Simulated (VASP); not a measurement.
Here is a VASP 6.6.1 calculation.

INCAR

```
PREC = Accurate
ENCUT = 600
EDIFF = 1E-6
ISMEAR = -1
SIGMA = 0.1
LREAL = False
LASPH = True
NELM = 80
ALGO = Normal
ISIF = 3
LWAVE = False
LCHARG = False
GGA = PS
IBRION = 2
NSW = 100
EDIFFG = -0.002
PSTRESS = 20.0
```

KPOINTS

```
Automatic mesh
0
Gamma
  24 24 14
```

The input POSCAR:

```
Be
1.0
    2.2567956629      0.0000000000      0.0000000000
   -1.1283978314      1.9544423752      0.0000000000
    0.0000000000      0.0000000000      3.5543541683
Be
2
Direct
    0.3333333333      0.6666666667      0.2500000000
    0.6666666667      0.3333333333      0.7500000000
```

Potentials or basis: VASP PAW PBE potentials, release 64 (Be).

The run is started by

```bash
$ cat potpaw_PBE.64/Be/POTCAR > POTCAR
$ mpirun -np 1 vasp_std > vasp.out
```

What does it give for the relaxed volume?

7.74 Å³/atom.

What does it give for the space group after relaxing (to 0.1 Å)?

P6_3/mmc (No. 194).

Final structure:
```
Be
1.0
     2.24636    0.00000    0.00000
    -1.12318    1.94540    0.00000
     0.00000    0.00000    3.54081
Be
2
Direct
  0.33333 0.66667 0.25000
  0.66667 0.33333 0.75000
```

Caveat: the cell is relaxed towards a set pressure, so the run minimises the enthalpy, not the energy; the PAW data sets were made with another functional, which shifts forces and pressure a little.

Cost: the PBEsol cell relaxation behind this (2 atoms in its input) needed 34 s of wall time on one MPI rank of Intel Xeon 6975P-C (Granite Rapids). The host was shared with other jobs.
